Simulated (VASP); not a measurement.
# Be3Te (R3m) in VASP: relaxation of cell and atoms with PBE

Aim: the relaxation of cell and atoms of Be3Te with PBE.

All numbers are computed with VASP 6.6.1; they aren't measurements. Logs are shortened: lines on timing, memory, paths and dates and some standing lists are left out, and cuts for length are marked.

## Step 1: The cell of the first run

It takes space group R3m (No. 160, trigonal). Conventional cell: a = 4.591 Å, b = 4.591 Å, c = 11.225 Å, α = 90.00°, β = 90.00°, γ = 120.00°. Be (site symmetry m) has 2 Be at 1.87 Å and 2 Te at 2.16 to 2.44 Å within 2.5 Å. Within 2.9 Å of Te (site symmetry 3m) lie 6 Be at 2.16 to 2.44 Å.

The cell was generated, and may not be a known phase.

## Step 2: Relaxation of cell and atoms, PBE

Contents of INCAR:

```
SYSTEM = Be3Te
PREC = Accurate
ENCUT = 600
EDIFF = 1E-7
ISMEAR = 0
SIGMA = 0.2
LREAL = .FALSE.
LASPH = .TRUE.
NELM = 120
ALGO = Normal
ISIF = 3
LWAVE = .FALSE.
LCHARG = .FALSE.
GGA = PE
IBRION = 2
NSW = 36
EDIFFG = -0.08
GGA_COMPAT = .FALSE.
NELMIN = 4
```

Contents of KPOINTS:

```
regular mesh
0
G
  5 5 5
  0 0 0
```

Contents of POSCAR:

```
Be3Te
1.0
    2.2957059900      1.3254264700      3.7415145500
   -2.2957059900      1.3254264700      3.7415145500
    0.0000000000     -2.6508529400      3.7415145500
Be Te
3 1
Direct
    0.7247938900      0.1317542600      0.7247938900
    0.7247938900      0.7247938900      0.1317542600
    0.1317542600      0.7247938900      0.7247938900
    0.6938076800      0.6938076800      0.6938076800
```

Potentials or basis: VASP PAW PBE potentials, release 64 (Be, Te).

Command:

```
> cat potpaw_PBE.64/Be/POTCAR potpaw_PBE.64/Te/POTCAR > POTCAR
> mpirun -np 1 vasp_std > vasp.out
```

OUTCAR:

```text
SYSTEM = Be3Te
   PREC = Accurate
   ENCUT = 600
   EDIFF = 1E-7
   ISMEAR = 0
   LREAL = .FALSE.
   LASPH = .TRUE.
   NELM = 120
   ISIF = 3
   GGA = PE
   IBRION = 2
   NSW = 36
   EDIFFG = -0.08
   NELMIN = 4

 ion  position               nearest neighbor table
   1  0.725  0.132  0.725-   2 1.87   3 1.87   4 2.16   4 2.44
   2  0.725  0.725  0.132-   1 1.87   3 1.87   4 2.16   4 2.44
   3  0.132  0.725  0.725-   2 1.87   1 1.87   4 2.16   4 2.44
   4  0.694  0.694  0.694-   2 2.16   1 2.16   3 2.16   2 2.44   1 2.44   3 2.44

  LATTYP: Found a trigonal (rhomboedric) cell.
 ALAT       =     4.5854064648
 COS(alpha) =     0.4986894405

  Lattice vectors:

 A1 = (   2.2957059900,   1.3254264700,   3.7415145500)
 A2 = (  -2.2957059900,   1.3254264700,   3.7415145500)
 A3 = (   0.0000000000,  -2.6508529400,   3.7415145500)

Analysis of symmetry for initial positions (statically):
=====================================================================
 Subroutine PRICEL returns:
 Original cell was already a primitive cell.

 Routine SETGRP: Setting up the symmetry group for a
 trigonal (rhombohedral) supercell.

 Subroutine GETGRP returns: Found  6 space group operations
 (whereof  6 operations were pure point group operations)
 out of a pool of 12 trial point group operations.

The static configuration has the point symmetry C_3v.

Analysis of symmetry for dynamics (positions and initial velocities):
=====================================================================
 Subroutine PRICEL returns:
 Original cell was already a primitive cell.

 Routine SETGRP: Setting up the symmetry group for a
 trigonal (rhombohedral) supercell.

 Subroutine GETGRP returns: Found  6 space group operations
 (whereof  6 operations were pure point group operations)
 out of a pool of 12 trial point group operations.

The dynamic configuration has the point symmetry C_3v.

 Subroutine INISYM returns: Found  6 space group operations
 (whereof  6 operations are pure point group operations),
 and found     1 'primitive' translations

----------------------------------------------------------------------------------------

                                     Primitive cell

  volume of cell :      68.3078

  direct lattice vectors                    reciprocal lattice vectors
     2.295705990  1.325426470  3.741514550     0.217797925  0.125745690  0.089090482
    -2.295705990  1.325426470  3.741514550    -0.217797925  0.125745690  0.089090482
     0.000000000 -2.650852940  3.741514550     0.000000000 -0.251491381  0.089090482

  length of vectors
     4.585406465  4.585406465  4.585406464     0.266805226  0.266805226  0.266805226

  position of ions in fractional coordinates (direct lattice)
     0.724793890  0.131754260  0.724793890
     0.724793890  0.724793890  0.131754260
     0.131754260  0.724793890  0.724793890
     0.693807680  0.693807680  0.693807680

  ion indices of the primitive-cell ions
   primitive index   ion index
                 1           1
                 2           2
                 3           3
                 4           4

----------------------------------------------------------------------------------------

 KPOINTS: regular mesh

Automatic generation of k-mesh.
 Grid dimensions read from file:
 generate k-points for:    5    5    5

 Generating k-lattice:

  Cartesian coordinates                     Fractional coordinates (reciprocal lattice)
     0.043559585  0.025149138  0.017818096     0.200000000 -0.000000000  0.000000000
    -0.043559585  0.025149138  0.017818096    -0.000000000  0.200000000  0.000000000
     0.000000000 -0.050298276  0.017818096     0.000000000  0.000000000  0.200000000

  Length of vectors
     0.053361045  0.053361045  0.053361045

  Shift w.r.t. Gamma in fractional coordinates (k-lattice)
     0.000000000  0.000000000  0.000000000

 Subroutine IBZKPT returns following result:
 ===========================================

 Found     19 irreducible k-points:

 Following reciprocal coordinates:
            Coordinates               Weight
  0.000000  0.000000  0.000000      1.000000
  0.200000  0.000000  0.000000      6.000000
  0.400000 -0.000000  0.000000      6.000000
  0.200000  0.200000  0.000000      6.000000
  0.400000  0.200000  0.000000     12.000000
 -0.400000  0.200000 -0.000000     12.000000
[... 11 lines left out ...]
  0.400000  0.400000  0.400000      2.000000
 -0.400000  0.400000  0.400000      6.000000
   k-points           NKPTS =     19   k-points in BZ     NKDIM =     19   number of bands    NBANDS=     10
   number of dos      NEDOS =    301   number of ions     NIONS =      4
   total plane-waves  NPLWV =  64000
   dimension x,y,z NGX =    40 NGY =   40 NGZ =   40
   dimension x,y,z NGXF=    80 NGYF=   80 NGZF=   80
   ions per type =               3   1
   NGX,Y,Z   is equivalent  to a cutoff of  14.50, 14.50, 14.50 a.u.
   NGXF,Y,Z  is equivalent  to a cutoff of  29.00, 29.00, 29.00 a.u.
 SYSTEM =  Be3Te
   PREC   = accura    normal or accurate (medium, high low for compatibility)
   ISTART =      0    job   : 0-new  1-cont  2-samecut
   ICHARG =      2    charge: 1-file 2-atom 10-const
   ISPIN  =      1    spin polarized calculation?
   LNONCOLLINEAR =      F non collinear calculations
   LSORBIT =      F    spin-orbit coupling
   LASPH  =      T    aspherical Exc in radial PAW
   ENCUT  =  600.0 eV  44.10 Ry    6.64 a.u.   9.16  9.16  9.16*2*pi/ulx,y,z
   NELM   =    120;   NELMIN=  4; NELMDL= -5     # of ELM steps
   EDIFF  = 0.1E-06   stopping-criterion for ELM
   LREAL  =      F    real-space projection
   EDIFFG = -.8E-01   stopping-criterion for IOM
   NSW    =     36    number of steps for IOM
   IBRION =      2    ionic relax: 0-MD 1-quasi-New 2-CG
   NFREE  =      1    steps in history (QN), initial steepest desc. (CG)
   ISIF   =      3    stress and relaxation
   ISYM   =      2    0-nonsym 1-usesym 2-fastsym
   POTIM  = 0.5000    time-step for ionic-motion
   TEBEG  =    0.0;   TEEND  =   0.0 temperature during run
   PSTRESS=    0.0 pullay stress
   NELECT =      12.0000    total number of electrons
   NUPDOWN=      -1.0000    fix difference up-down
   EMIN   =  10.00;   EMAX   =-10.00  energy-range for DOS
   EFERMI =   0.00;   METHOD = LEGACY
   ISMEAR =     0;   SIGMA  =   0.20  broadening in eV -4-tet -1-fermi 0-gaus
   EFERMI_NEDOS =   21; number of points for ismear=-14 and -15
   IALGO  =     38    algorithm
   IMIX   =      4    mixing-type and parameters
     AMIX     =   0.40;   BMIX     =  1.00
     AMIX_MAG =   1.60;   BMIX_MAG =  1.00
  volume/ion in A,a.u.               =      17.08       115.24
  Fermi-wavevector in a.u.,A,eV,Ry     =   0.916878  1.732649 11.437954  0.840666
  Thomas-Fermi vector in A             =   2.041784
   LORBIT       =      0    0 simple, 1 ext, 2 COOP (PROOUT), +10 PAW based schemes
   GGA     = PE    functional components
   LHFCALC =     F    Hartree Fock is set to
   AEXX    =    0.0000 exact exchange contribution
   IVDW    =     0    specifies the selected vdW correction
   LEPSILON=     F    determine dielectric tensor
   LRPA    =     F    only Hartree local field effects (RPA)
 conjugate gradient relaxation of ions
 non-spin polarized calculation
 Gauss-broadening in eV      SIGMA  =   0.20
  energy-cutoff  :      600.00
  volume of cell :       68.31
 maximum number of plane-waves:      2289
 NGX is ok and might be reduce to    40

--------------------------------------- Ionic step        1  -------------------------------------------

 number of electron      12.0000000 magnetization

 Free energy of the ion-electron system (eV)
  ---------------------------------------------------
  ext. energy  EPLUGINS =         0.00000000
  ---------------------------------------------------
  free energy    TOTEN  =        -9.04477995 eV

  energy without entropy =       -9.01580599  energy(sigma->0) =       -9.03029297

------------------------ aborting loop because EDIFF is reached ----------------------------------------

  FORCE on cell =-STRESS in cart. coord.  units (eV):
  Direction    XX          YY          ZZ          XY          YZ          ZX
  --------------------------------------------------------------------------------------
  -------------------------------------------------------------------------------------
  Total        3.6478272      3.6478272     14.1121609     -0.0000000      0.0000000      0.0000000
  in kB       85.5606838     85.5606836    331.0042021     -0.0000000      0.0000000      0.0000000
  external PRESSURE =     167.3751898 kB  Pullay stress =       0.0000000 kB
[... 95 lines left out ...]
  FREE ENERGIE OF THE ION-ELECTRON SYSTEM (eV)
  ---------------------------------------------------
  free  energy   TOTEN  =       -10.9147832086 eV

  energy  without entropy=      -10.8818871632  energy(sigma->0) =      -10.89833519

 E-fermi :   3.7209     XC(G=0):  -8.7712

 val. band max:        3.6437846141   @ k =   0.4000   0.2000   0.2000
 cond. band min:       3.7973181440   @ k =  -0.4000   0.2000   0.2000
 fundamental gap:      0.1535335299
 Fermi energy:         3.7209314955

 k-point     1 :       0.0000    0.0000    0.0000
  band No.  band energies     occupation
      1      -8.1711      2.00000
      2      -1.4102      2.00000
      3      -0.3488      2.00000
      4       2.2107      2.00000
      5       2.4641      2.00000
      6       2.4641      2.00000
      7       5.5423      0.00000
      8       5.5423      0.00000
      9       7.7580      0.00000
     10       7.7580      0.00000
[... 222 lines left out ...]
 k-point    19 :      -0.4000    0.4000    0.4000
  band No.  band energies     occupation
      1      -7.7719      2.00000
      2      -3.3929      2.00000
      3       0.4946      2.00000
      4       2.2556      2.00000
      5       2.6135      2.00000
      6       4.0015      0.04728
      7       5.0855      0.00000
      8       5.2363      0.00000
      9       6.9859      0.00000
     10       8.8817      0.00000

[... ionic steps 4 to 10 ...]

--------------------------------------- Ionic step       11  -------------------------------------------

 number of electron      12.0000000 magnetization

------------------------ aborting loop because EDIFF is reached ----------------------------------------

  FORCE on cell =-STRESS in cart. coord.  units (eV):
  Direction    XX          YY          ZZ          XY          YZ          ZX
  --------------------------------------------------------------------------------------
  -------------------------------------------------------------------------------------
  Total       -0.0402547     -0.0402547      0.5347293      0.0000000      0.0000000     -0.0000000
  in kB       -0.8970289     -0.8970289     11.9158294      0.0000000      0.0000000     -0.0000000
  external PRESSURE =       3.3739239 kB  Pullay stress =       0.0000000 kB
[... 61 lines left out ...]
  energy  without entropy=      -11.6279268103  energy(sigma->0) =      -11.63695022

--------------------------------------- Ionic step       13  -------------------------------------------

 number of electron      12.0000000 magnetization

 Free energy of the ion-electron system (eV)
  ---------------------------------------------------
  ext. energy  EPLUGINS =         0.00000000
  ---------------------------------------------------
  free energy    TOTEN  =       -11.65801316 eV

  energy without entropy =      -11.63808827  energy(sigma->0) =      -11.64805071

 E-fermi :   4.1938     XC(G=0):  -8.9081

 val. band max:        4.0100111485   @ k =  -0.4000   0.4000   0.2000
 cond. band min:       4.2390011012   @ k =   0.4000   0.2000   0.2000
 fundamental gap:      0.2289899527
 Fermi energy:         4.1937728420

 k-point     1 :       0.0000    0.0000    0.0000
  band No.  band energies     occupation
      1      -8.1012      2.00000
      2      -1.4344      2.00000
      3       0.4627      2.00000
      4       2.4780      2.00000
      5       2.4780      2.00000
      6       2.6374      2.00000
      7       5.9325      0.00000
      8       5.9325      0.00000
      9       7.7903      0.00000
     10       7.7903      0.00000
[... 263 lines left out ...]
  FREE ENERGIE OF THE ION-ELECTRON SYSTEM (eV)
  ---------------------------------------------------
  free  energy   TOTEN  =       -11.6580131601 eV

  energy  without entropy=      -11.6380882680  energy(sigma->0) =      -11.64805071

 reached required accuracy - stopping structural energy minimisation
```

Wall time 3.1 min (1 thread of Intel Xeon 8481C, shared host); peak memory 0.25 GiB.

Results:

| Quantity | Value |
| --- | --- |
| Free energy | -11.6580 eV |
| Relaxed volume | 18.04 Å³/atom |
| Relaxed cell | a = 5.125 Å, b = 5.125 Å, c = 5.125 Å, α = 49.76°, β = 49.76°, γ = 49.76° |
| Space group after relaxing (to 0.1 Å) | R-3m (No. 166) |
| Energy gained by relaxing | 653.3 meV/atom |
| Ionic steps | 13 |
| Pressure after relaxing | -0.2 GPa |
| Largest force after relaxing | 0.074 eV/Å |
| Band gap on the k mesh | zero (bands 6 and 7 overlap by 1.39 eV) |

Forces on the atoms (eV/Å):
```
Be  -0.064  0.037 -0.005
Be   0.000 -0.074 -0.005
Be   0.064  0.037 -0.005
Te   0.000  0.000  0.015
```

Stress tensor (GPa, compression positive):
```
-0.31  0.00  0.00
 0.00 -0.31  0.00
 0.00  0.00  0.13
```

Step by step:
```
step  energy change (eV)  largest force (eV/Å)  pressure (GPa)  volume (Å³)
   1              0.0000                5.4320           16.74        68.31
   2             -1.7315                2.3901           -1.07        87.12
   3             -1.8700                1.4296            0.62        80.62
   4             -1.8698                1.6723            0.05        82.00
   5             -2.2280                0.4928           -3.37        83.71
   6             -2.2766                0.6682           -4.46        84.40
   7             -2.4849                0.4541           -2.57        77.95
   8             -2.5134                0.2516           -1.25        75.05
   9             -2.5612                0.5869           -0.08        73.08
  10             -2.5642                0.6920            0.34        72.49
  11             -2.5960                0.4119            0.34        71.90
  12             -2.6012                0.1908            0.53        71.51
  13             -2.6132                0.0740           -0.16        72.17
```

Final structure:
```xyz
4
Lattice="2.1565 1.2450 4.4798 -2.1565 1.2450 4.4798 0.0000 -2.4901 4.4798" Properties=species:S:1:pos:R:3 pbc="T T T"
Be    1.0825   -0.6250    7.0866
Be    0.0000    1.2499    7.0866
Be   -1.0825   -0.6250    7.0866
Te    0.0000    0.0000    9.3169
```

Caveat: spin-orbit coupling is left out, which moves the levels of the heavy elements; the relaxation stopped at a loose force limit of 0.08 eV/Å, so its end isn't a converged minimum.

The gap in the log of VASP goes by the Fermi energy; the results here count the filled bands.